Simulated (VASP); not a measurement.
Here is a VASP 6.6.1 calculation.

INCAR

```
SYSTEM = BaS
ALGO = Normal ; EDIFF = 1E-8
ENCUT = 500 ; GGA = PE
GGA_COMPAT = .False. ; IBRION = 8
ISIF = 2 ; ISMEAR = 0
LASPH = .True. ; LCHARG = .False.
LEPSILON = .True. ; LREAL = .False.
LWAVE = .False. ; NBANDS = 15
NELM = 120 ; NSW = 1
PREC = Accurate ; SIGMA = 0.01
```

The input KPOINTS:

```
k-points
0
Gamma
  6 6 6
  0 0 0
```

The input POSCAR:

```
BaS
1.0
    0.0000000000      3.2142589747      3.2142589747
    3.2142589747      0.0000000000      3.2142589747
    3.2142589747      3.2142589747      0.0000000000
Ba S
1 1
Direct
    0.0000000000      0.0000000000      0.0000000000
    0.5000000000      0.5000000000      0.5000000000
```

Potentials or basis: VASP PAW PBE potentials, release 64 (Ba_sv, S).

Run with:

```sh
$ cat potpaw_PBE.64/Ba_sv/POTCAR potpaw_PBE.64/S/POTCAR > POTCAR
$ mpirun -np 1 vasp_std > vasp.out
```

Q: Estimate the electronic dielectric tensor (diagonal).

A: 4.87.

Q: What does it give for the Born charges (mean of the diagonal)?

A: Ba +2.62; S -2.62 e.

Q: Estimate the highest phonon frequency at Γ, LO-TO splitting left out.

A: 142 cm⁻¹.

Electronic dielectric tensor:
```
4.87 0.00 0.00
0.00 4.87 0.00
0.00 0.00 4.87
```

Run time: the PBE phonon run behind this needed 8 min of wall time on one MPI rank of Intel Xeon Platinum 8259CL (Skylake/Cascade Lake). The host was shared with other jobs, which can slow a run.
